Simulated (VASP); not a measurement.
# Li2Pd (P6/mmm) in VASP: notebook, part 2 of 2

VASP 6.6.1. Earlier steps stand in the parts before.

**4. Single point, LDA (13.95 Å³/atom)**

This run uses another cell than the first one, of 13.95 Å³/atom.

Input file INCAR:

```
PREC = Accurate
ENCUT = 520
EDIFF = 1E-6
ISMEAR = -1
SIGMA = 0.08
LREAL = F
LASPH = T
NELM = 100
ALGO = Normal
ISIF = 2
LWAVE = F
LCHARG = F
GGA = CA
NBANDS = 15
```

Input file KPOINTS:

```
regular mesh
0
Gamma
  11 11 15
```

Input file POSCAR:

```
Li2Pd
1.0
    4.2125639578      0.0000000000      0.0000000000
   -2.1062819789      3.6481874025      0.0000000000
    0.0000000000      0.0000000000      2.7227631424
Li Pd
2 1
Direct
    0.3333333333      0.6666666667      0.5000000000
    0.6666666667      0.3333333333      0.5000000000
    0.0000000000      0.0000000000      0.0000000000
```

Potentials or basis: VASP PAW LDA potentials, release 64 (Li_sv, Pd).

On the command line:

```bash
$ cat potpaw_LDA.64/Li_sv/POTCAR potpaw_LDA.64/Pd/POTCAR > POTCAR
$ mpirun -np 1 vasp_std > vasp.out
```

OUTCAR:

```text
PREC = Accurate
   ENCUT = 520
   EDIFF = 1E-6
   ISMEAR = -1
   LREAL = F
   LASPH = T
   NELM = 100
   ISIF = 2
   GGA = CA

 ion  position               nearest neighbor table
   1  0.333  0.667  0.500-   2 2.43   2 2.43   2 2.43   3 2.79   3 2.79   3 2.79   3 2.79   3 2.79
                             3 2.79
   2  0.667  0.333  0.500-   1 2.43   1 2.43   1 2.43   3 2.79   3 2.79   3 2.79   3 2.79   3 2.79
                             3 2.79
   3  0.000  0.000  0.000-   1 2.79   2 2.79   1 2.79   2 2.79   1 2.79   1 2.79   2 2.79   2 2.79
                             2 2.79   2 2.79   1 2.79   1 2.79

  LATTYP: Found a hexagonal cell.
 ALAT       =     4.2125639578
 C/A-ratio  =     0.6463434549

  Lattice vectors:

 A1 = (   4.2125639578,   0.0000000000,   0.0000000000)
 A2 = (  -2.1062819789,   3.6481874025,   0.0000000000)
 A3 = (   0.0000000000,   0.0000000000,   2.7227631424)

Analysis of symmetry for initial positions (statically):
=====================================================================
 Subroutine PRICEL returns:
 Original cell was already a primitive cell.

 Routine SETGRP: Setting up the symmetry group for a
 hexagonal supercell.

 Subroutine GETGRP returns: Found 24 space group operations
 (whereof 24 operations were pure point group operations)
 out of a pool of 24 trial point group operations.

The static configuration has the point symmetry D_6h.

Analysis of symmetry for dynamics (positions and initial velocities):
=====================================================================
 Subroutine PRICEL returns:
 Original cell was already a primitive cell.

 Routine SETGRP: Setting up the symmetry group for a
 hexagonal supercell.

 Subroutine GETGRP returns: Found 24 space group operations
 (whereof 24 operations were pure point group operations)
 out of a pool of 24 trial point group operations.

The dynamic configuration has the point symmetry D_6h.

 Subroutine INISYM returns: Found 24 space group operations
 (whereof 24 operations are pure point group operations),
 and found     1 'primitive' translations

----------------------------------------------------------------------------------------

                                     Primitive cell

  volume of cell :      41.8440

  direct lattice vectors                    reciprocal lattice vectors
     4.212563958  0.000000000  0.000000000     0.237385120  0.137054363  0.000000000
    -2.106281979  3.648187403  0.000000000     0.000000000  0.274108726  0.000000000
     0.000000000  0.000000000  2.722763142     0.000000000  0.000000000  0.367273959

  length of vectors
     4.212563958  4.212563958  2.722763142     0.274108726  0.274108726  0.367273959

  position of ions in fractional coordinates (direct lattice)
     0.333333333  0.666666667  0.500000000
     0.666666667  0.333333333  0.500000000
     0.000000000  0.000000000  0.000000000

  ion indices of the primitive-cell ions
   primitive index   ion index
                 1           1
                 2           2
                 3           3

----------------------------------------------------------------------------------------

 KPOINTS: regular mesh

Automatic generation of k-mesh.
 Grid dimensions read from file:
 generate k-points for:   11   11   15
[... 26 lines left out ...]
  0.454545  0.000000  0.000000      6.000000
[... 16 lines left out ...]
  0.090909  0.090909  0.066667     12.000000
  0.181818  0.090909  0.066667     24.000000
 [... further k-points ...]
   k-points           NKPTS =    128   k-points in BZ     NKDIM =    128   number of bands    NBANDS=     15
   number of dos      NEDOS =    301   number of ions     NIONS =      3
   total plane-waves  NPLWV =  20480
   dimension x,y,z NGX =    32 NGY =   32 NGZ =   20
   dimension x,y,z NGXF=    64 NGYF=   64 NGZF=   40
   ions per type =               2   1
   NGX,Y,Z   is equivalent  to a cutoff of  12.63, 12.63, 12.21 a.u.
   NGXF,Y,Z  is equivalent  to a cutoff of  25.26, 25.26, 24.42 a.u.
 SYSTEM =  unknown system
   PREC   = accura    normal or accurate (medium, high low for compatibility)
   ISTART =      0    job   : 0-new  1-cont  2-samecut
   ICHARG =      2    charge: 1-file 2-atom 10-const
   ISPIN  =      1    spin polarized calculation?
   LNONCOLLINEAR =      F non collinear calculations
   LSORBIT =      F    spin-orbit coupling
   LASPH  =      T    aspherical Exc in radial PAW
   ENCUT  =  520.0 eV  38.22 Ry    6.18 a.u.   7.83  7.83  5.06*2*pi/ulx,y,z
   NELM   =    100;   NELMIN=  2; NELMDL= -5     # of ELM steps
   EDIFF  = 0.1E-05   stopping-criterion for ELM
   LREAL  =      F    real-space projection
   EDIFFG = 0.1E-04   stopping-criterion for IOM
   NSW    =      0    number of steps for IOM
   IBRION =     -1    ionic relax: 0-MD 1-quasi-New 2-CG
   NFREE  =      0    steps in history (QN), initial steepest desc. (CG)
   ISIF   =      2    stress and relaxation
   ISYM   =      2    0-nonsym 1-usesym 2-fastsym
   POTIM  = 0.5000    time-step for ionic-motion
   TEBEG  =    0.0;   TEEND  =   0.0 temperature during run
   PSTRESS=    0.0 pullay stress
   NELECT =      16.0000    total number of electrons
   NUPDOWN=      -1.0000    fix difference up-down
   EMIN   =  10.00;   EMAX   =-10.00  energy-range for DOS
   EFERMI =   0.00;   METHOD = LEGACY
   ISMEAR =    -1;   SIGMA  =   0.08  broadening in eV -4-tet -1-fermi 0-gaus
   EFERMI_NEDOS =   21; number of points for ismear=-14 and -15
   IALGO  =     38    algorithm
   IMIX   =      4    mixing-type and parameters
     AMIX     =   0.40;   BMIX     =  1.00
     AMIX_MAG =   1.60;   BMIX_MAG =  1.00
  volume/ion in A,a.u.               =      13.95        94.13
  Fermi-wavevector in a.u.,A,eV,Ry     =   1.188239  2.245445 19.210215  1.411911
  Thomas-Fermi vector in A             =   2.324372
   LORBIT       =      0    0 simple, 1 ext, 2 COOP (PROOUT), +10 PAW based schemes
   GGA     = CA    functional components
   LHFCALC =     F    Hartree Fock is set to
   AEXX    =    0.0000 exact exchange contribution
   IVDW    =     0    specifies the selected vdW correction
   LEPSILON=     F    determine dielectric tensor
   LRPA    =     F    only Hartree local field effects (RPA)
 non-spin polarized calculation
  energy-cutoff  :      520.00
  volume of cell :       41.84
 maximum number of plane-waves:      1150
 NGX is ok and might be reduce to    32

 number of electron      15.9999995 magnetization

 Free energy of the ion-electron system (eV)
  ---------------------------------------------------
  ext. energy  EPLUGINS =         0.00000000
  ---------------------------------------------------
  free energy    TOTEN  =       -11.66016122 eV

  energy without entropy =      -11.64559891  energy(sigma->0) =      -11.65288007

 E-fermi :   4.4311     XC(G=0): -10.1352

 val. band max:        4.3808256904   @ k =   0.3636   0.2727   0.1333
 cond. band min:       4.4858155327   @ k =   0.3636   0.2727   0.0667
 fundamental gap:      0.1049898423
 Fermi energy:         4.4311464263

 k-point     1 :       0.0000    0.0000    0.0000
  band No.  band energies     occupation
      1     -40.4353      2.00000
      2     -40.3262      2.00000
      3      -0.6976      2.00000
      4       0.7993      2.00000
      5       1.5047      2.00000
      6       1.5047      2.00000
      7       3.3619      2.00000
      8       3.3619      2.00000
      9       8.6045      0.00000
     10       8.6045      0.00000
     11       9.9866      0.00000
     12       9.9866      0.00000
     13      13.5735      0.00000
     14      14.8391      0.00000
[... 401 lines left out ...]
      2     -40.3381      2.00000
      3      -0.2182      2.00000
      4       1.0017      2.00000
      5       1.5361      2.00000
      6       1.8446      2.00000
      7       3.1687      2.00000
      8       3.2011      2.00000
      9       5.9230      0.00000
     10       6.6805      0.00000
     11      11.5887      0.00000
     12      12.5716      0.00000
     13      14.7681      0.00000
     14      15.5576      0.00000
     15      17.2456      0.00000

 [... further k-points ...]
[... 5 lines left out ...]
  --------------------------------------------------------------------------------------
  -------------------------------------------------------------------------------------
  Total       -0.9205459     -0.9205459     -1.6729074      0.0000000     -0.0000000      0.0000000
  in kB      -35.2470309    -35.2470309    -64.0543994      0.0000000     -0.0000000      0.0000000
  external PRESSURE =     -44.8494871 kB  Pullay stress =       0.0000000 kB

 VOLUME and BASIS-vectors are now :
 -----------------------------------------------------------------------------
  energy-cutoff  :      520.00
  volume of cell :       41.84
      direct lattice vectors                 reciprocal lattice vectors
     4.212563958  0.000000000  0.000000000     0.237385120  0.137054363  0.000000000
    -2.106281979  3.648187403  0.000000000     0.000000000  0.274108726  0.000000000
     0.000000000  0.000000000  2.722763142     0.000000000  0.000000000  0.367273959

 POSITION                                       TOTAL-FORCE (eV/Angst)
 -----------------------------------------------------------------------------------
     -0.00000      2.43212      1.36138         0.000000     -0.000000      0.000000
      2.10628      1.21606      1.36138        -0.000000      0.000000      0.000000
      0.00000      0.00000      0.00000        -0.000000      0.000000      0.000000
 -----------------------------------------------------------------------------------
    total drift:                                0.000000     -0.000000     -0.000000

  FREE ENERGIE OF THE ION-ELECTRON SYSTEM (eV)
  ---------------------------------------------------
  free  energy   TOTEN  =       -11.6601612235 eV

  energy  without entropy=      -11.6455989147  energy(sigma->0) =      -11.65288007
```

Run time: 62 s. Hardware: 1 thread of Oxide Virtual Turin-like, shared host; peak memory 0.16 GiB.

What came out:

| Property | Result |
| --- | --- |
| Free energy | -11.6602 eV |
| Band gap on the k mesh | zero (bands 8 and 9 overlap by 2.30 eV) |

Caveat: the cutoff is under 1.25 times the usual one of these potentials, so pressure, stress and relaxed cells hold a basis-set (Pulay) error.

**5. Overview**

| cell | gap on the mesh (eV) |
| --- | --- |
| a = 4.170, b = 4.170, c = 2.695 Å, angles 90.0, 90.0, 120.0°, 3 atoms | none |
| a = 4.227, b = 4.227, c = 2.677 Å, angles 90.0, 90.0, 120.0°, 3 atoms | none |
| a = 4.213, b = 4.213, c = 2.723 Å, angles 90.0, 90.0, 120.0°, 3 atoms | none |

Alike in all rows: task single point; level LDA; potentials or basis VASP PAW LDA potentials, release 64 (Li_sv, Pd); no spin polarisation; k mesh 11 × 11 × 15; cutoff (eV) 520; smearing fermi-dirac 0.08 eV.

Caveats: the cutoff is under 1.25 times the usual one of these potentials, so pressure, stress and relaxed cells hold a basis-set (Pulay) error.

Absolute energies hang on the potentials; compare differences alone.

The gap in the log of VASP goes by the Fermi energy; the results here count the filled bands.